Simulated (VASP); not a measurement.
## Be3B2: relaxation of cell and atoms with PBE

Crystal: Be3B2.

```
Be B
1.0
     3.24192   -1.86238    0.00000
     3.24192    1.86238    0.00000
    -0.83520    0.00000    3.22129
Be B
3 2
Direct
  0.50000 0.50000 0.50000
  0.22231 0.22231 0.80450
  0.77769 0.77769 0.19550
  0.75517 0.24483 0.00000
  0.24483 0.75517 0.00000
```

The cell was generated, and may not be a known phase.

- Program: VASP 6.6.1
- Task: relaxation of cell and atoms
- Functional: PBE
- Potentials or basis: VASP PAW PBE potentials, release 64 (Be, B)
- Cutoff: 600 eV
- k mesh: 6 × 6 × 6
- Occupations: gaussian, width 0.1 eV
- Spin: no spin polarisation
- Dipole correction: no
- Further INCAR settings: ALGO = Normal; EDIFF = 1e-07; IBRION = 2; EDIFFG = -0.04; NSW = 90; ISIF = 3

```yaml
Relaxed_volume: 7.72 Å³/atom
Relaxed_cell: a = 3.730 Å, b = 3.730 Å, c = 3.325 Å, α = 103.52°, β = 103.52°, γ = 60.03°
Space_group_after_relaxing_to_0.1_Å: C2/m (No. 12)
Energy_gained_by_relaxing: 1.3 meV/atom
Ionic_steps: 8
Pressure_after_relaxing: 0.0 GPa
Largest_force_after_relaxing: 0.031 eV/Å
Band_gap_on_the_k_mesh: zero (bands 6 and 7 overlap by 4.81 eV)
```

Forces on the atoms (eV/Å):
```
Be   0.000  0.000  0.000
Be   0.020  0.000 -0.023
Be  -0.020  0.000  0.023
B    0.000 -0.017  0.000
B    0.000  0.017  0.000
```

Stress tensor (GPa, compression positive):
```
-0.14  0.00 -0.12
 0.00 -0.12  0.00
-0.12  0.00  0.12
```

The path:
```csv
step,energy change (eV),largest force (eV/Å),pressure (GPa),volume (Å³)
1,0.0000,0.0570,0.01,38.90
2,-0.0025,0.0659,-0.17,38.90
3,-0.0030,0.0705,-0.30,38.90
4,-0.0043,0.0607,-0.17,38.81
5,-0.0049,0.0569,0.01,38.70
6,-0.0058,0.0458,-0.03,38.65
7,-0.0058,0.0541,-0.05,38.63
8,-0.0064,0.0307,-0.05,38.58
```

Final structure:
```
CELL_PARAMETERS angstrom
3.22945 -1.86579 -0.03298
3.22945 1.86579 -0.03298
-0.86512 0.00000 3.21019
ATOMIC_POSITIONS crystal
Be 0.50000 0.50000 0.50000
Be 0.21881 0.21881 0.79614
Be 0.78119 0.78119 0.20386
B 0.75558 0.24442 0.00000
B 0.24442 0.75558 0.00000
```

Levels at points of the mesh, in eV from the Fermi level:
| k point | band 4 | band 5 | band 6 | band 7 | band 8 | band 9 |
| --- | --- | --- | --- | --- | --- | --- |
| (0.00, 0.00, 0.00) | -3.81 | -2.79 | -2.16 | -0.16 | 2.63 | 2.69 |
| (0.50, 0.00, 0.00) | -4.25 | -2.84 | -0.47 | 1.31 | 3.42 | 4.65 |
| (0.50, 0.50, 0.00) | -5.53 | -4.60 | 1.76 | 3.00 | 3.70 | 4.47 |
| (0.00, 0.00, 0.50) | -4.17 | -2.67 | 0.51 | 0.86 | 0.87 | 4.26 |
| (0.50, 0.00, 0.50) | -5.69 | -4.72 | -3.78 | 1.92 | 2.68 | 5.58 |
| (0.50, 0.50, 0.50) | -5.90 | -3.67 | -2.90 | -2.31 | 3.03 | 4.28 |

Wall time 120 s on 1 thread of AMD EPYC 7R13, on a shared host, peak memory 0.18 GiB.
